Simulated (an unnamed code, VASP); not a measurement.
Ga2I in VASP and in the unnamed code

```xyz
6
Lattice="0.0000 4.2786 4.2786 4.2786 0.0000 4.2786 4.2786 4.2786 0.0000" Properties=species:S:1:pos:R:3 pbc="T T T"
Ga    5.3483    5.3483    5.3483
Ga    5.3483    3.2090    3.2090
Ga    3.2090    3.2090    5.3483
Ga    3.2090    5.3483    3.2090
I     0.0000    0.0000    0.0000
I     2.1393    2.1393    2.1393
```

Alike in both runs: task relaxation of cell and atoms; functional PBE; k mesh 8 × 8 × 8; occupations gaussian, width 0.1 eV; no spin polarisation.

|  | VASP | unnamed code |
| --- | --- | --- |
| version | VASP 6.6.1 | unnamed code |
| potentials or method | VASP PAW PBE potentials, release 64 (Ga_d, I) | scalar-relativistic, plane waves, PAW |
| plane-wave cutoff (eV) | 600 | 420 |
| valence electrons in the cell | 66 | 86 |

```tsv
	VASP	unnamed code	unnamed code less VASP
gap on the k mesh at the Fermi level, each at its own relaxed structure (eV)	none	none	-
relaxed volume (Å³/atom)	27.45	27.43	-0.019
relaxed length of the cell vector where the two differ most in proportion (Å)	6.153	6.151	-0.0014
```

A gap of «none» marks a metal or a gap that the smearing closes. VASP's potentials hold 66 valence electrons a cell and the unnamed code's 86, so a difference there can come from the potentials and not from the codes.

Spin-orbit coupling is off throughout.

Run times:

- unnamed code: 34 s of wall time on 1 thread of an Intel Xeon 6975P-C (Granite Rapids), started by `dft run input.yaml --threads 1 --pin off --max-ram 2560MiB --backend cpu --events-out ev --progress --plain --runs-dir out`.

Each run was timed once on a shared host, so it is rough. The unnamed code's time covers its whole relaxation, of 4 steps. The unnamed code was a development build. These times show the scale of the cost.
